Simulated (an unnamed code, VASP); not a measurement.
**Two plane-wave programs on BaCu3**

The input INCAR:

```
SYSTEM = BaCu3
PREC = Accurate
ENCUT = 520
EDIFF = 1E-6
ISMEAR = 0
SIGMA = 0.05
LREAL = .False.
LASPH = .True.
NELM = 80
ALGO = Fast
ISIF = 2
LWAVE = .False.
LCHARG = .False.
GGA = PE
NBANDS = 30
```

The input KPOINTS:

```
Automatic mesh
0
Gamma
  8 8 8
  0 0 0
```

File POSCAR:

```
BaCu3
1.0
    4.4499736190      0.0000000000      0.0000000000
    0.0000000000      4.4499736190      0.0000000000
    0.0000000000      0.0000000000      4.4499736190
Ba Cu
1 3
Direct
    0.0000000000      0.0000000000      0.0000000000
    0.0000000000      0.5000000000      0.5000000000
    0.5112360217      0.5000000000      0.0000000000
    0.5000000000      0.0000000000      0.5000000000
```

Input for the unnamed code:

```yaml
crystal:
  lattice:
    - [4.449973619, 0.0, 0.0]
    - [0.0, 4.449973619, 0.0]
    - [0.0, 0.0, 4.449973619]
  atoms:
    - { symbol: Ba, position: [0.0, 0.0, 0.0] }
    - { symbol: Cu, position: [0.0, 0.5, 0.5] }
    - { symbol: Cu, position: [0.5112360217, 0.5, 0.0] }
    - { symbol: Cu, position: [0.5, 0.0, 0.5] }
basis:
  ecutwfc: 420
  ecutrho_ratio: 4
kpoints:
  mp_grid: { grid: [8, 8, 8] }
hamiltonian:
  xc: pbe
scf:
  occupations: { method: gaussian, width: 0.05 }
output:
  forces: true
  stress: true
  eigenvalues: true
  write_density: true
  write_potential: true
  elf: true
  volumetric_format: npy
```

Alike in both runs: task single point; functional PBE; k mesh 8 × 8 × 8; occupations gaussian, width 0.05 eV; no spin polarisation.

|  | VASP | unnamed code |
| --- | --- | --- |
| version | VASP 6.6.1 | unnamed code |
| potentials or method | VASP PAW PBE potentials, release 64 (Ba_sv, Cu), cutoff 520 eV | scalar-relativistic, plane waves, PAW |
| valence electrons in the cell | 43 | 67 |

The unnamed code gave:

* gap on the k mesh at the Fermi level (eV): none
* pressure (GPa): 0.0
* rms of the force components (eV/Å): 0.047

Task: What did VASP give for the same quantities?

Result: gap on the k mesh at the Fermi level (eV): none; pressure (GPa): 0.7; rms of the force components (eV/Å): 0.051.

Atom by atom the forces differ by 0.004 eV/Å (rms over components). A gap of «none» marks a metal or a gap that the smearing closes. VASP's potentials hold 43 valence electrons a cell and the unnamed code's 67, so a difference there can come from the potentials and not from the codes.

Neither program's run includes spin-orbit coupling.

Cost of the runs:

|  | unnamed code | VASP |
| --- | --- | --- |
| wall time | 30 s | not given |
| run on | 2 threads | 1 core |
| processor | Arm Neoverse V2 | Intel Xeon 6975P-C (Granite Rapids) |
| launch command | `dft run input.yaml --threads 2 --pin off --max-ram 2662MiB --backend cpu --events-out ev --progress --plain --runs-dir out` | `mpirun -np 1 vasp_std > vasp.out` |

Each time is that of a single run on a shared host, so it is rough. A run may also have computed things that aren't shown. The unnamed code was a development build.
